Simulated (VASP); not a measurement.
Input of a VASP 6.6.1 run:

Contents of INCAR:

```
SYSTEM = CoSn
ALGO = Normal
EDIFF = 1E-6
EDIFFG = -0.04
ENCUT = 600
GGA = PE
IBRION = 2
ISIF = 3
ISMEAR = 0
LASPH = .True.
LCHARG = .False.
LREAL = .False.
LWAVE = .False.
NELM = 100
NSW = 90
PREC = Accurate
SIGMA = 0.1
```

The input KPOINTS:

```
k-points
0
Gamma
  6 6 6
  0 0 0
```

File POSCAR:

```
CoSn
1.0
    0.0000000000      2.6010990695      2.6010990695
    2.6010990695      0.0000000000      2.6010990695
    2.6010990695      2.6010990695      0.0000000000
Co Sn
1 1
Direct
    0.0000000000      0.0000000000      0.0000000000
    0.7500000000      0.7500000000      0.7500000000
```

Potentials or basis: VASP PAW PBE potentials, release 64 (Co, Sn_d).

Launch:

```bash
$ cat potpaw_PBE.64/Co/POTCAR potpaw_PBE.64/Sn_d/POTCAR > POTCAR
$ mpirun -np 1 vasp_std > vasp.out
```

(1) Predict the relaxed cell.

(2) What does it give for the relaxed volume?

## Answers

(1) a = 4.051 Å, b = 4.051 Å, c = 4.051 Å, α = 60.00°, β = 60.00°, γ = 60.00°.

(2) 23.51 Å³/atom.

Caveat: the volume moved by over 15 % at a fixed basis, so the end points are rough; the run has no spin polarisation.

Timing: the PBE cell relaxation behind this (2 atoms in its input) needed 26 s on one MPI rank of Intel Xeon 6975P-C (Granite Rapids). The host was shared, so the time is rough.
